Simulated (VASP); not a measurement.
# TiN in VASP: further runs

The runs below take TiN through relaxation of the atoms, with PBE.

Program: VASP 6.6.1. These are calculated values, not measurements. Logs are shortened: lines on timing, memory, paths and dates and some standing lists are left out, and cuts for length are marked.

## (1) The cell of the first run

The cell holds a slab with vacuum, 4 atoms: a = 3.003 Å, b = 3.003 Å, c = 18.124 Å, α = 90.00°, β = 90.00°, γ = 90.00°.

## (2) Relaxation of the atoms, PBE

The input, INCAR:

```
SYSTEM = TiN
PREC = Accurate ; ENCUT = 520
EDIFF = 1E-7 ; ISMEAR = -1
SIGMA = 0.08 ; LREAL = .FALSE.
LASPH = .TRUE. ; NELM = 80
ALGO = Normal ; ISIF = 2
LWAVE = .FALSE. ; LCHARG = .FALSE.
LDIPOL = .TRUE. ; IDIPOL = 3
DIPOL = 0.5 0.5 0.500 ; GGA = PE
IBRION = 2 ; NSW = 60
EDIFFG = -0.01
```

The input, KPOINTS:

```
regular mesh
0
G
  12 12 1
  0 0 0
```

The input, POSCAR:

```
TiN
1.0
    3.0032769429      0.0000000000      0.0000000000
    0.0000000000      3.0032769429      0.0000000000
    0.0000000000      0.0000000000     18.1236000000
Ti N
2 2
Direct
    0.0000000000      0.0000000000      0.4414123714
    0.5000000000      0.5000000000      0.5585876286
    0.5000000000      0.5000000000      0.4414123714
    0.0000000000      0.0000000000      0.5585876286
```

Potentials or basis: VASP PAW PBE potentials, release 64 (Ti_sv, N).

Started as:

```sh
> cat potpaw_PBE.64/Ti_sv/POTCAR potpaw_PBE.64/N/POTCAR > POTCAR
> mpirun -np 1 vasp_std > vasp.out
```

OUTCAR:

```text
SYSTEM = TiN
   PREC = Accurate
   ENCUT = 520
   EDIFF = 1E-7
   ISMEAR = -1
   LREAL = .FALSE.
   LASPH = .TRUE.
   NELM = 80
   ISIF = 2
   GGA = PE
   IBRION = 2
   NSW = 60
   EDIFFG = -0.01

 ion  position               nearest neighbor table
   1  0.000  0.000  0.441-   4 2.12   3 2.12   3 2.12   3 2.12   3 2.12
   2  0.500  0.500  0.559-   3 2.12   4 2.12   4 2.12   4 2.12   4 2.12
   3  0.500  0.500  0.441-   2 2.12   1 2.12   1 2.12   1 2.12   1 2.12
   4  0.000  0.000  0.559-   1 2.12   2 2.12   2 2.12   2 2.12   2 2.12

  LATTYP: Found a simple tetragonal cell.
 ALAT       =     3.0032769429
 C/A-ratio  =     6.0346083110

  Lattice vectors:

 A1 = (   3.0032769429,   0.0000000000,   0.0000000000)
 A2 = (   0.0000000000,   3.0032769429,   0.0000000000)
 A3 = (   0.0000000000,   0.0000000000,  18.1236000000)

Analysis of symmetry for initial positions (statically):
=====================================================================
 Subroutine PRICEL returns:
 Original cell was already a primitive cell.

 Routine SETGRP: Setting up the symmetry group for a
 simple tetragonal supercell.

 Subroutine GETGRP returns: Found 16 space group operations
 (whereof  8 operations were pure point group operations)
 out of a pool of 16 trial point group operations.

The static configuration has the point symmetry C_4v.
 The point group associated with its full space group is D_4h.

Analysis of symmetry for dynamics (positions and initial velocities):
=====================================================================
 Subroutine PRICEL returns:
 Original cell was already a primitive cell.

 Routine SETGRP: Setting up the symmetry group for a
 simple tetragonal supercell.

 Subroutine GETGRP returns: Found 16 space group operations
 (whereof  8 operations were pure point group operations)
 out of a pool of 16 trial point group operations.

The dynamic configuration has the point symmetry C_4v.
 The point group associated with its full space group is D_4h.

 Subroutine INISYM returns: Found 16 space group operations
 (whereof  8 operations are pure point group operations),
 and found     1 'primitive' translations

----------------------------------------------------------------------------------------

                                     Primitive cell

  volume of cell :     163.4689

  direct lattice vectors                    reciprocal lattice vectors
     3.003276943  0.000000000  0.000000000     0.332969626  0.000000000  0.000000000
     0.000000000  3.003276943  0.000000000     0.000000000  0.332969626  0.000000000
     0.000000000  0.000000000 18.123600000     0.000000000  0.000000000  0.055176676

  length of vectors
     3.003276943  3.003276943 18.123600000     0.332969626  0.332969626  0.055176676

  position of ions in fractional coordinates (direct lattice)
     0.000000000  0.000000000  0.441412371
     0.500000000  0.500000000  0.558587629
     0.500000000  0.500000000  0.441412371
     0.000000000  0.000000000  0.558587629

  ion indices of the primitive-cell ions
   primitive index   ion index
                 1           1
                 2           2
                 3           3
                 4           4

----------------------------------------------------------------------------------------

 KPOINTS: regular mesh

Automatic generation of k-mesh.
 Grid dimensions read from file:
 generate k-points for:   12   12    1

 Generating k-lattice:

  Cartesian coordinates                     Fractional coordinates (reciprocal lattice)
     0.027747469  0.000000000  0.000000000     0.083333333  0.000000000  0.000000000
     0.000000000  0.027747469  0.000000000     0.000000000  0.083333333  0.000000000
     0.000000000  0.000000000  0.055176676     0.000000000  0.000000000  1.000000000

  Length of vectors
     0.027747469  0.027747469  0.055176676

  Shift w.r.t. Gamma in fractional coordinates (k-lattice)
     0.000000000  0.000000000  0.000000000

 Subroutine IBZKPT returns following result:
 ===========================================

 Found     28 irreducible k-points:

 Following reciprocal coordinates:
            Coordinates               Weight
  0.000000  0.000000  0.000000      1.000000
  0.083333  0.000000  0.000000      4.000000
  0.166667  0.000000  0.000000      4.000000
  0.250000  0.000000  0.000000      4.000000
  0.333333  0.000000  0.000000      4.000000
  0.416667  0.000000  0.000000      4.000000
[... 16 lines left out ...]
  0.333333  0.333333  0.000000      4.000000
  0.416667  0.333333  0.000000      8.000000
 [... further k-points ...]
   k-points           NKPTS =     28   k-points in BZ     NKDIM =     28   number of bands    NBANDS=     21
   number of dos      NEDOS =    301   number of ions     NIONS =      4
   total plane-waves  NPLWV =  80640
   dimension x,y,z NGX =    24 NGY =   24 NGZ =  140
   dimension x,y,z NGXF=    48 NGYF=   48 NGZF=  280
   ions per type =               2   2
   NGX,Y,Z   is equivalent  to a cutoff of  13.29, 13.29, 12.84 a.u.
   NGXF,Y,Z  is equivalent  to a cutoff of  26.57, 26.57, 25.68 a.u.
 SYSTEM =  TiN
   PREC   = accura    normal or accurate (medium, high low for compatibility)
   ISTART =      0    job   : 0-new  1-cont  2-samecut
   ICHARG =      2    charge: 1-file 2-atom 10-const
   ISPIN  =      1    spin polarized calculation?
   LNONCOLLINEAR =      F non collinear calculations
   LSORBIT =      F    spin-orbit coupling
   LASPH  =      T    aspherical Exc in radial PAW
   ENCUT  =  520.0 eV  38.22 Ry    6.18 a.u.   5.58  5.58 33.70*2*pi/ulx,y,z
   NELM   =     80;   NELMIN=  2; NELMDL= -5     # of ELM steps
   EDIFF  = 0.1E-06   stopping-criterion for ELM
   LREAL  =      F    real-space projection
   EDIFFG = -.1E-01   stopping-criterion for IOM
   NSW    =     60    number of steps for IOM
   IBRION =      2    ionic relax: 0-MD 1-quasi-New 2-CG
   NFREE  =      1    steps in history (QN), initial steepest desc. (CG)
   ISIF   =      2    stress and relaxation
   ISYM   =      2    0-nonsym 1-usesym 2-fastsym
   POTIM  = 0.5000    time-step for ionic-motion
   TEBEG  =    0.0;   TEEND  =   0.0 temperature during run
   PSTRESS=    0.0 pullay stress
   NELECT =      34.0000    total number of electrons
   NUPDOWN=      -1.0000    fix difference up-down
   EMIN   =  10.00;   EMAX   =-10.00  energy-range for DOS
   EFERMI =   0.00;   METHOD = LEGACY
   ISMEAR =    -1;   SIGMA  =   0.08  broadening in eV -4-tet -1-fermi 0-gaus
   EFERMI_NEDOS =   21; number of points for ismear=-14 and -15
   IALGO  =     38    algorithm
   IMIX   =      4    mixing-type and parameters
     AMIX     =   0.40;   BMIX     =  1.00
     AMIX_MAG =   1.60;   BMIX_MAG =  1.00
  volume/ion in A,a.u.               =      40.87       275.79
  Fermi-wavevector in a.u.,A,eV,Ry     =   0.969965  1.832968 12.800798  0.940832
  Thomas-Fermi vector in A             =   2.100061
   LORBIT       =      0    0 simple, 1 ext, 2 COOP (PROOUT), +10 PAW based schemes
   GGA     = PE    functional components
   LHFCALC =     F    Hartree Fock is set to
   AEXX    =    0.0000 exact exchange contribution
   IVDW    =     0    specifies the selected vdW correction
   LEPSILON=     F    determine dielectric tensor
   LRPA    =     F    only Hartree local field effects (RPA)
 conjugate gradient relaxation of ions
 non-spin polarized calculation
  energy-cutoff  :      520.00
  volume of cell :      163.47
 maximum number of plane-waves:      4433
 NGX is ok and might be reduce to    24

--------------------------------------- Ionic step        1  -------------------------------------------

 number of electron      33.9999996 magnetization

 Free energy of the ion-electron system (eV)
  ---------------------------------------------------
  ext. energy  EPLUGINS =         0.00000000
  ---------------------------------------------------
  free energy    TOTEN  =       -37.64260798 eV

  energy without entropy =      -37.59176276  energy(sigma->0) =      -37.61718537

------------------------ aborting loop because EDIFF is reached ----------------------------------------

  FORCE on cell =-STRESS in cart. coord.  units (eV):
  Direction    XX          YY          ZZ          XY          YZ          ZX
  --------------------------------------------------------------------------------------
  -------------------------------------------------------------------------------------
  Total       -5.3183776     -5.3183776     -2.6763400      0.0000000      0.0000000      0.0000000
  in kB      -52.1260142    -52.1260142    -26.2311082      0.0000000      0.0000000      0.0000000
  external PRESSURE =     -43.4943788 kB  Pullay stress =       0.0000000 kB
[... 177 lines left out ...]
--------------------------------------- Ionic step        6  -------------------------------------------

 number of electron      33.9999999 magnetization

 dipolmoment           0.000000      0.000000      0.000000 electrons x Angstroem

------------------------ aborting loop because EDIFF is reached ----------------------------------------

  FORCE on cell =-STRESS in cart. coord.  units (eV):
  Direction    XX          YY          ZZ          XY          YZ          ZX
  --------------------------------------------------------------------------------------
  -------------------------------------------------------------------------------------
  Total       -4.6500007     -4.6500007     -0.0864938      0.0000000      0.0000000     -0.0000000
  in kB      -45.5751771    -45.5751771     -0.8477355      0.0000000      0.0000000     -0.0000000
  external PRESSURE =     -30.6660299 kB  Pullay stress =       0.0000000 kB
[... 25 lines left out ...]
--------------------------------------- Ionic step        7  -------------------------------------------

 number of electron      33.9999998 magnetization

 dipolmoment           0.000000      0.000000     -0.000000 electrons x Angstroem

 Free energy of the ion-electron system (eV)
  ---------------------------------------------------
  ext. energy  EPLUGINS =         0.00000000
  ---------------------------------------------------
  free energy    TOTEN  =       -37.81893215 eV

  energy without entropy =      -37.76981009  energy(sigma->0) =      -37.79437112

 E-fermi :   0.5936     XC(G=0):  -4.0279

 val. band max:        0.5857369102   @ k =   0.0000   0.0000   0.0000
 cond. band min:       0.6644033663   @ k =   0.0833   0.0000   0.0000
 fundamental gap:      0.0786664562
 Fermi energy:         0.5935799422

 k-point     1 :       0.0000    0.0000    0.0000
  band No.  band energies     occupation
      1     -57.1303      2.00000
      2     -57.0234      2.00000
      3     -33.5854      2.00000
      4     -33.2830      2.00000
      5     -33.2830      2.00000
      6     -33.2513      2.00000
[... 565 lines left out ...]
     20       2.7163      0.00000
     21       2.8123      0.00000

 [... further k-points ...]

------------------------ aborting loop because EDIFF is reached ----------------------------------------

 vacuum level on the upper side and lower side of the slab       (xc-potential included)        -0.115        -0.115

  FORCE on cell =-STRESS in cart. coord.  units (eV):
  Direction    XX          YY          ZZ          XY          YZ          ZX
  --------------------------------------------------------------------------------------
  -------------------------------------------------------------------------------------
  Total       -4.6430075     -4.6430075     -0.0312858      0.0000000      0.0000000      0.0000000
  in kB      -45.5066359    -45.5066359     -0.3066352      0.0000000      0.0000000      0.0000000
  external PRESSURE =     -30.4399690 kB  Pullay stress =       0.0000000 kB
[... 19 lines left out ...]
  FREE ENERGIE OF THE ION-ELECTRON SYSTEM (eV)
  ---------------------------------------------------
  free  energy   TOTEN  =       -37.8189321545 eV

  energy  without entropy=      -37.7698100874  energy(sigma->0) =      -37.79437112

 reached required accuracy - stopping structural energy minimisation

 vacuum level on the upper side and lower side of the slab         3.149         3.149
```

Wall time 4.6 min (1 thread of Intel Xeon 6975P-C (Granite Rapids), shared host); peak memory 0.32 GiB.

Results:

```
Free energy               : -37.8189 eV
Energy gained by relaxing : 44.1 meV/atom
Ionic steps               : 7
Band gap on the k mesh    : zero (bands 17 and 18 overlap by 2.75 eV)
```

The path:
```
step  energy change (eV)  largest force (eV/Å)  pressure (GPa)
   1              0.0000                1.5993           -4.35
   2             -0.1637                0.3719           -3.15
   3             -0.1729                0.1630           -2.75
   4             -0.1728                0.1651           -2.71
   5             -0.1752                0.0913           -2.87
   6             -0.1763                0.0300           -3.07
   7             -0.1763                0.0011           -3.04
```

Final structure:
```
Ti N
1.0
     3.00328    0.00000    0.00000
     0.00000    3.00328    0.00000
     0.00000    0.00000   18.12360
Ti N
2 2
Direct
  0.00000 0.00000 0.44698
  0.50000 0.50000 0.55302
  0.50000 0.50000 0.43898
  0.00000 0.00000 0.56102
```

## (3) Relaxation of the atoms, PBE

The input, INCAR:

```
SYSTEM = TiN
PREC     = Accurate       ! precision mode
ENCUT    = 520            ! plane-wave cutoff, eV
EDIFF    = 1E-7           ! SCF threshold, eV
ISMEAR   = -1             ! smearing method
SIGMA    = 0.08           ! smearing width, eV
LREAL    = .False.        ! projectors in reciprocal space
LASPH    = .True.         ! aspherical terms in the spheres
NELM     = 100            ! most SCF steps
ALGO     = Normal         ! electronic algorithm
ISIF     = 2              ! what is computed and relaxed
LWAVE    = .False.        ! write WAVECAR
LCHARG   = .False.        ! write CHGCAR
LDIPOL   = .True.       
IDIPOL   = 3            
DIPOL    = 0.5 0.5 0.500
GGA      = PE             ! functional
IBRION   = 2              ! ionic algorithm
NSW      = 32             ! ionic steps
EDIFFG   = -0.01          ! ionic threshold
```

The input, KPOINTS:

```
regular mesh
0
Gamma
  12 12 1
  0 0 0
```

The input, POSCAR:

```
TiN
1.0
    3.0032769429      0.0000000000      0.0000000000
    0.0000000000      3.0032769429      0.0000000000
    0.0000000000      0.0000000000     18.1236000000
Ti N
2 2
Direct
    0.0000000000      0.0000000000      0.4470289685
    0.5000000000      0.5000000000      0.5529710348
    0.5000000000      0.5000000000      0.4390954988
    0.0000000000      0.0000000000      0.5609044979
```

Potentials or basis: VASP PAW PBE potentials, release 64 (Ti_sv, N).

Started as:

```sh
> cat potpaw_PBE.64/Ti_sv/POTCAR potpaw_PBE.64/N/POTCAR > POTCAR
> mpirun -np 1 vasp_std > vasp.out
```

It took 83 s on 1 thread of Intel Xeon 6975P-C (Granite Rapids), shared host; peak memory 0.32 GiB.

Results (log left out):

* Free energy: -37.8189 eV
* Energy gained by relaxing: 0.0 meV/atom
* Ionic steps: 2
* Largest force after relaxing: 0.009 eV/Å
* Band gap on the k mesh: zero (bands 17 and 18 overlap by 2.74 eV)

Forces on the atoms (eV/Å):
```
Ti   0.000  0.000  0.001
Ti   0.000  0.000 -0.001
N    0.000  0.000 -0.009
N    0.000  0.000  0.009
```

Final structure:
```
Ti N
1.0
     3.00328    0.00000    0.00000
     0.00000    3.00328    0.00000
     0.00000    0.00000   18.12360
Ti N
2 2
Direct
  0.00000 0.00000 0.44697
  0.50000 0.50000 0.55303
  0.50000 0.50000 0.43905
  0.00000 0.00000 0.56095
```

Levels at points of the mesh, in eV from the Fermi level:
```tsv
k point	band 14	band 15	band 16	band 17	band 18	band 19	band 20	band 21
(0.00, 0.00, 0.00)	-2.48	-2.45	-2.21	-2.21	-0.76	-0.01	0.38	0.38
(0.50, 0.00, 0.00)	-4.80	-4.43	-4.43	1.17	1.17	1.48	1.48	2.16
(0.50, 0.50, 0.00)	-3.99	-3.19	-3.19	-1.57	-1.57	2.15	2.15	2.26
```

The gap in the log of VASP goes by the Fermi energy; the results here count the filled bands.